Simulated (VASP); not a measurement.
# CuO (C2/c) in VASP: single point with PBE

Aim: the single point of CuO with PBE.

All numbers are computed with VASP 6.6.1; they aren't measurements. Logs are shortened: lines on timing, memory, paths and dates and some standing lists are left out, and cuts for length are marked.

## 1. The cell of the first run

It takes space group C2/c (No. 15, monoclinic). Conventional cell: a = 4.684 Å, b = 3.423 Å, c = 5.129 Å, α = 90.00°, β = 99.54°, γ = 90.00°. Within 2.6 Å of Cu (site symmetry -1) lie 4 O at 1.95 to 1.96 Å. O (site symmetry 2) has 6 Cu at 1.95 to 2.78 Å and 6 O at 2.62 to 2.90 Å within 3.0 Å.

## 2. Single point, PBE

The input, INCAR:

```
  PREC = Accurate
  ENCUT = 820
  EDIFF = 1E-6
  ISMEAR = 0
  SIGMA = 0.1
  LREAL = False
  LASPH = True
  NELM = 120
  ALGO = Normal
  ISIF = 2
  LWAVE = False
  LCHARG = False
  GGA = PE
  NBANDS = 33
  GGA_COMPAT = False
```

The input, KPOINTS:

```
regular mesh
0
Gamma
  6 6 4
```

The input, POSCAR:

```
CuO
1.0
    2.3418500000     -1.7113000000      0.0000000000
    2.3418500000      1.7113000000      0.0000000000
   -0.8500274268      0.0000000000      5.0578693947
Cu O
2 2
Direct
    0.0000000000      0.5000000000      0.0000000000
    0.5000000000      0.0000000000      0.5000000000
    0.5816000000      0.4184000000      0.2500000000
    0.4184000000      0.5816000000      0.7500000000
```

Potentials or basis: VASP PAW PBE potentials, release 64 (Cu_sv_GW, O).

Started as:

```
$ cat potpaw_PBE.64/Cu_sv_GW/POTCAR potpaw_PBE.64/O/POTCAR > POTCAR
$ mpirun -np 1 vasp_std > vasp.out
```

OUTCAR:

```text
PREC = Accurate
   ENCUT = 820
   EDIFF = 1E-6
   ISMEAR = 0
   LREAL = False
   LASPH = True
   NELM = 120
   ISIF = 2
   GGA = PE

 ion  position               nearest neighbor table
   1  0.000  0.500  0.000-   3 1.95   4 1.95   4 1.96   3 1.96
   2  0.500  0.000  0.500-   4 1.95   3 1.95   4 1.96   3 1.96
   3  0.582  0.418  0.250-   2 1.95   1 1.95   2 1.96   1 1.96
   4  0.418  0.582  0.750-   1 1.95   2 1.95   2 1.96   1 1.96

  LATTYP: Found a base centered monoclinic cell.
 ALAT       =     4.6837000000
 B/A-ratio  =     0.7307470589
 C/A-ratio  =     1.0950317057
 COS(beta)  =    -0.1657361228

  Lattice vectors:

 A1 = (   2.3418500000,  -1.7113000000,   0.0000000000)
 A2 = (   2.3418500000,   1.7113000000,   0.0000000000)
 A3 = (  -0.8500274268,   0.0000000000,   5.0578693947)

Analysis of symmetry for initial positions (statically):
=====================================================================
 Subroutine PRICEL returns:
 Original cell was already a primitive cell.

 Routine SETGRP: Setting up the symmetry group for a
 base centered monoclinic supercell.

 Subroutine GETGRP returns: Found  4 space group operations
 (whereof  2 operations were pure point group operations)
 out of a pool of  4 trial point group operations.

The static configuration has the point symmetry S_2 .
 The point group associated with its full space group is C_2h.

Analysis of symmetry for dynamics (positions and initial velocities):
=====================================================================
 Subroutine PRICEL returns:
 Original cell was already a primitive cell.

 Routine SETGRP: Setting up the symmetry group for a
 base centered monoclinic supercell.

 Subroutine GETGRP returns: Found  4 space group operations
 (whereof  2 operations were pure point group operations)
 out of a pool of  4 trial point group operations.

The dynamic configuration has the point symmetry S_2 .
 The point group associated with its full space group is C_2h.

 Subroutine INISYM returns: Found  4 space group operations
 (whereof  2 operations are pure point group operations),
 and found     1 'primitive' translations

----------------------------------------------------------------------------------------

                                     Primitive cell

  volume of cell :      40.5399

  direct lattice vectors                    reciprocal lattice vectors
[... 89 lines left out ...]
   ENCUT  =  820.0 eV  60.27 Ry    7.76 a.u.   6.77  6.77 11.98*2*pi/ulx,y,z
   NELM   =    120;   NELMIN=  2; NELMDL= -5     # of ELM steps
   EDIFF  = 0.1E-05   stopping-criterion for ELM
   LREAL  =      F    real-space projection
   EDIFFG = 0.1E-04   stopping-criterion for IOM
   NSW    =      0    number of steps for IOM
   IBRION =     -1    ionic relax: 0-MD 1-quasi-New 2-CG
   NFREE  =      0    steps in history (QN), initial steepest desc. (CG)
   ISIF   =      2    stress and relaxation
   ISYM   =      2    0-nonsym 1-usesym 2-fastsym
   POTIM  = 0.5000    time-step for ionic-motion
   TEBEG  =    0.0;   TEEND  =   0.0 temperature during run
   PSTRESS=    0.0 pullay stress
   NELECT =      50.0000    total number of electrons
   NUPDOWN=      -1.0000    fix difference up-down
   EMIN   =  10.00;   EMAX   =-10.00  energy-range for DOS
   EFERMI =   0.00;   METHOD = LEGACY
   ISMEAR =     0;   SIGMA  =   0.10  broadening in eV -4-tet -1-fermi 0-gaus
   EFERMI_NEDOS =   21; number of points for ismear=-14 and -15
   IALGO  =     38    algorithm
   IMIX   =      4    mixing-type and parameters
     AMIX     =   0.40;   BMIX     =  1.00
     AMIX_MAG =   1.60;   BMIX_MAG =  1.00
  volume/ion in A,a.u.               =      10.13        68.39
  Fermi-wavevector in a.u.,A,eV,Ry     =   1.755647  3.317692 41.937193  3.082297
  Thomas-Fermi vector in A             =   2.825352
   LORBIT       =      0    0 simple, 1 ext, 2 COOP (PROOUT), +10 PAW based schemes
   GGA     = PE    functional components
   LHFCALC =     F    Hartree Fock is set to
   AEXX    =    0.0000 exact exchange contribution
   IVDW    =     0    specifies the selected vdW correction
   LEPSILON=     F    determine dielectric tensor
   LRPA    =     F    only Hartree local field effects (RPA)
 non-spin polarized calculation
 Gauss-broadening in eV      SIGMA  =   0.10
  energy-cutoff  :      820.00
  volume of cell :       40.54
 maximum number of plane-waves:      2180
   NGX = 13   NGY = 13   NGZ = 23

 number of electron      49.9999994 magnetization

 Free energy of the ion-electron system (eV)
  ---------------------------------------------------
  ext. energy  EPLUGINS =         0.00000000
  ---------------------------------------------------
  free energy    TOTEN  =       -19.69375749 eV

  energy without entropy =      -19.68012858  energy(sigma->0) =      -19.68694304

 E-fermi :   5.7535     XC(G=0): -12.2856

 val. band max:        5.7426073563   @ k =   0.3333   0.3333   0.2500
 cond. band min:       5.7536170369   @ k =  -0.3333   0.0000   0.2500
 fundamental gap:      0.0110096806
 Fermi energy:         5.7535040295

 k-point     1 :       0.0000    0.0000    0.0000
  band No.  band energies     occupation
      1    -106.8512      2.00000
      2    -106.8507      2.00000
      3     -64.3836      2.00000
      4     -64.3829      2.00000
      5     -64.3465      2.00000
      6     -64.3383      2.00000
[... 853 lines left out ...]
     32      20.2593      0.00000
     33      20.5615      0.00000

 [... further k-points ...]

------------------------ aborting loop because EDIFF is reached ----------------------------------------

  FORCE on cell =-STRESS in cart. coord.  units (eV):
  Direction    XX          YY          ZZ          XY          YZ          ZX
  --------------------------------------------------------------------------------------
  -------------------------------------------------------------------------------------
  Total        1.1652502      1.5269938      0.9993984      0.0000000      0.0000000     -0.2817882
  in kB       46.0518360     60.3482988     39.4972066      0.0000000      0.0000000    -11.1365452
  external PRESSURE =      48.6324472 kB  Pullay stress =       0.0000000 kB

 VOLUME and BASIS-vectors are now :
 -----------------------------------------------------------------------------
  energy-cutoff  :      820.00
  volume of cell :       40.54
      direct lattice vectors                 reciprocal lattice vectors
     2.341850000 -1.711300000  0.000000000     0.213506416 -0.292175539  0.035881968
     2.341850000  1.711300000  0.000000000     0.213506416  0.292175539  0.035881968
    -0.850027427  0.000000000  5.057869395     0.000000000  0.000000000  0.197711709

 POSITION                                       TOTAL-FORCE (eV/Angst)
 -----------------------------------------------------------------------------------
      1.17092      0.85565      0.00000        -0.000000      0.000000     -0.000000
      0.74591     -0.85565      2.52893        -0.000000     -0.000000     -0.000000
      2.12934     -0.27928      1.26447         0.000000      0.281275     -0.000000
      1.70433      0.27928      3.79340        -0.000000     -0.281275      0.000000
 -----------------------------------------------------------------------------------
    total drift:                                0.000000      0.000000      0.000000

  FREE ENERGIE OF THE ION-ELECTRON SYSTEM (eV)
  ---------------------------------------------------
  free  energy   TOTEN  =       -19.6937574903 eV

  energy  without entropy=      -19.6801285801  energy(sigma->0) =      -19.68694304
```

OSZICAR:

```text
N       E                     dE             d eps       ncg     rms          rms(c)
DAV:   1     0.108681689924E+04    0.10868E+04   -0.40006E+04  4769   0.597E+03
DAV:   2     0.910141146781E+02   -0.99580E+03   -0.95727E+03  5170   0.138E+03
DAV:   3    -0.209337866732E+02   -0.11195E+03   -0.10890E+03  6009   0.523E+02
DAV:   4    -0.255568894790E+02   -0.46231E+01   -0.45899E+01  4978   0.127E+02
DAV:   5    -0.257384924516E+02   -0.18160E+00   -0.18134E+00  5388   0.209E+01    0.174E+01
DAV:   6    -0.240245833857E+02    0.17139E+01   -0.44937E+01  5444   0.337E+02    0.162E+01
DAV:   7    -0.196417379146E+02    0.43828E+01   -0.15354E+01  5036   0.284E+02    0.379E+00
DAV:   8    -0.197116942962E+02   -0.69956E-01   -0.13919E+00  5068   0.137E+01    0.199E+00
DAV:   9    -0.196967831891E+02    0.14911E-01   -0.57021E-02  5892   0.123E+01    0.553E-01
DAV:  10    -0.196935934833E+02    0.31897E-02   -0.91268E-03  5652   0.577E+00    0.127E-01
DAV:  11    -0.196938086081E+02   -0.21512E-03   -0.11817E-03  5156   0.457E-01    0.665E-02
DAV:  12    -0.196937571463E+02    0.51462E-04   -0.23243E-04  5612   0.385E-01    0.128E-02
DAV:  13    -0.196937567271E+02    0.41917E-06   -0.19524E-05  5052   0.157E-01    0.672E-03
DAV:  14    -0.196937574903E+02   -0.76317E-06   -0.11126E-06  2508   0.836E-02
   1 F= -.19693757E+02 E0= -.19686943E+02  d E =-.136289E-01
```

stdout:

```text
POSCAR found type information on POSCAR CuO
 POSCAR found :  2 types and       4 ions
 scaLAPACK will be used
 LDA part: xc-table for (Slater+PW92), standard interpolation
 POSCAR, INCAR and KPOINTS ok, starting setup
 FFT: planning ... GRIDC
 FFT: planning ... GRID_SOFT
 FFT: planning ... GRID
 WAVECAR not read
 entering main loop
```

It took 5.7 min on 1 thread of AMD EPYC 7R43 (Zen 3), shared host; peak memory 0.22 GiB.

What came out:

| Quantity | Value |
| --- | --- |
| Free energy | -19.6938 eV |
| Pressure | 4.9 GPa |
| Largest force | 0.281 eV/Å |
| Band gap on the k mesh | zero (bands 25 and 26 overlap by 0.65 eV) |

Forces on the atoms (eV/Å):
```
Cu   0.000  0.000  0.000
Cu   0.000  0.000  0.000
O    0.000  0.281  0.000
O    0.000 -0.281  0.000
```

Stress tensor (GPa, compression positive):
```
 4.61  0.00 -1.11
 0.00  6.03  0.00
-1.11  0.00  3.95
```

Caveat: the k points lie up to 0.38 Å⁻¹ apart, too coarse for converged energies and pressures of a metal; semilocal functionals often make such compounds metallic where correlation or magnetic order opens a gap, which also shifts bond lengths.
